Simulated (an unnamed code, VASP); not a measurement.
## One calculation of Zn, two programs

INCAR

```
PREC     = Accurate       # precision mode
ENCUT    = 520            # plane-wave cutoff, eV
EDIFF    = 1E-6           # SCF threshold, eV
ISMEAR   = -1             # smearing method
SIGMA    = 0.05           # smearing width, eV
LREAL    = False          # projectors in reciprocal space
LASPH    = True           # aspherical terms in the spheres
NELM     = 100            # most SCF steps
ALGO     = Normal         # electronic algorithm
ISIF     = 2              # what is computed and relaxed
LWAVE    = False          # write WAVECAR
LCHARG   = False          # write CHGCAR
GGA      = PS             # functional
NBANDS   = 45             # bands
```

The input KPOINTS:

```
Automatic mesh
0
Gamma
  16 8 1
```

Contents of POSCAR:

```
Zn
1.0
    2.5897393325      0.0000000000      0.0000000000
    0.0000000000      4.9158409014      0.0000000000
    0.0000000000      0.0000000000     21.2332000000
Zn
6
Direct
    0.7500000000      0.7500000000      0.3876758600
    0.2500000000      0.2500000000      0.3874639479
    0.2500000000      0.7500000000      0.5000812738
    0.7500000000      0.2500000000      0.4999186056
    0.7500000000      0.7500000000      0.6125361142
    0.2500000000      0.2500000000      0.6123241984
```

Input for the unnamed code:

```yaml
crystal:
  lattice:
    - [2.5897393325, 0.0, 0.0]
    - [0.0, 4.9158409014, 0.0]
    - [0.0, 0.0, 21.2332]
  atoms:
    - { symbol: Zn, position: [0.75, 0.75, 0.38767586] }
    - { symbol: Zn, position: [0.25, 0.25, 0.3874639479] }
    - { symbol: Zn, position: [0.25, 0.75, 0.5000812738] }
    - { symbol: Zn, position: [0.75, 0.25, 0.4999186056] }
    - { symbol: Zn, position: [0.75, 0.75, 0.6125361142] }
    - { symbol: Zn, position: [0.25, 0.25, 0.6123241984] }
kpoints:
  mp_grid: { grid: [16, 8, 1] }
scf:
  occupations: { method: fermi_dirac, width: 0.05 }
hamiltonian:
  xc: pbesol
  pseudopotentials: { kind: paw }
output:
  forces: true
  stress: true
  eigenvalues: true
  core_levels:
    shells: { Zn: ["2p"] }
    counted_from: fermi_level
    add_spin: false
```

Alike in both runs: task single point; functional PBEsol; k mesh 16 × 8 × 1; occupations fermi-dirac, width 0.05 eV; no spin polarisation.

|  | VASP | unnamed code |
| --- | --- | --- |
| version | VASP 6.6.1 | unnamed code |
| potentials or method | VASP PAW PBE potentials, release 64 (Zn) | PAW with the unnamed code's default frozen-core files, scalar-relativistic |
| plane-wave cutoff (eV) | 520 | 420 |
| valence electrons in the cell | 72 | 72 |

|  | VASP | unnamed code | unnamed code less VASP |
| --- | --- | --- | --- |
| rms of the force components (eV/Å) | 0.007 | 0.001 | -0.0052 |

VASP's potentials were made for PBE, not for PBEsol. Atom by atom the forces differ by 0.006 eV/Å (rms over components). The unnamed code's warnings: structure snapped to symmetry.

How long it took:

- unnamed code: 84 s of wall time on 2 threads of an Intel Xeon Platinum 8488C (Sapphire Rapids), started by `dft run input.yaml --threads 2 --pin off --max-ram 4096MiB --backend cpu --events-out ev --progress --plain --runs-dir out`.

Each time is that of a single run on a host shared with other jobs, which can slow it. A time includes anything else that the run computed. The unnamed code was a development build. These times show the scale of the cost.
